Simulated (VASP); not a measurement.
MgCd3Se3:

```
Mg Cd Se
1.0
     4.12348    0.00000    0.00000
     0.00000    4.12348    0.00000
     0.00000    0.00000    9.54207
Mg Cd Se
1 3 3
Direct
  0.00000 0.00000 0.50000
  0.50000 0.50000 0.27780
  0.50000 0.50000 0.72220
  0.00000 0.00000 0.00000
  0.00000 0.00000 0.33540
  0.00000 0.00000 0.66460
  0.50000 0.50000 0.00000
```

The cell was generated, and may not be a known phase.

| Quantity | Value |
| --- | --- |
| Program | VASP 6.6.1 |
| Task | relaxation of cell and atoms |
| Functional | PBE |
| Potentials or basis | VASP PAW PBE potentials, release 64 (Mg, Cd, Se) |
| Cutoff | 600 eV |
| k mesh | 4 × 4 × 2 |
| Occupations | gaussian, width 0.2 eV |
| Spin | no spin polarisation |

At the start: pressure 42.6 GPa; volume 23.18 Å³/atom.

Task: How do energy, volume and symmetry change on relaxing?

Result: Over 16 steps the energy falls by 2918.6 meV/atom and the volume is 25.39 Å³/atom (+9.5 %); space group P4/mmm (No. 123, to 0.1 Å) before and after.

The path:
```csv
step,energy change (eV),largest force (eV/Å),pressure (GPa),volume (Å³)
1,0.0000,39.7150,42.64,162.24
2,-11.6849,1.5317,-5.48,311.39
3,-12.9025,1.2406,-4.53,297.97
4,-13.5649,1.2286,-4.17,289.04
5,-16.3748,1.7488,-4.28,244.19
6,-18.9453,1.6800,-3.92,202.89
7,-20.1018,1.3744,-1.28,182.48
8,-20.2247,0.4212,2.26,172.34
9,-20.2516,0.9307,0.55,176.39
10,-20.2570,0.8311,0.89,175.48
11,-20.2575,0.8002,1.00,175.22
12,-20.3522,0.5510,-0.20,178.45
13,-20.3850,0.3894,-1.34,182.65
14,-20.4245,0.1769,-0.20,178.52
15,-20.4269,0.1102,0.20,177.27
16,-20.4303,0.0663,0.12,177.73
```

Final structure:
```
CELL_PARAMETERS angstrom
4.06467 0.00000 0.00000
0.00000 4.06467 0.00000
0.00000 0.00000 10.75766
ATOMIC_POSITIONS crystal
Mg 0.00000 0.00000 0.50000
Cd 0.50000 0.50000 0.28319
Cd 0.50000 0.50000 0.71681
Cd 0.00000 0.00000 0.00000
Se 0.00000 0.00000 0.26626
Se 0.00000 0.00000 0.73374
Se 0.50000 0.50000 0.00000
```

Caveat: the k points lie up to 0.39 Å⁻¹ apart in the final cell, too coarse for converged energies and pressures of a metal; the relaxation stopped at a loose force limit of 0.08 eV/Å, so its end isn't a converged minimum.

The PBE cell relaxation behind this (7 atoms in its input) took 39 min on one MPI rank of Intel Xeon 8259CL. Command: `mpirun -np 1 vasp_std > vasp.out`. The host was shared with other jobs.
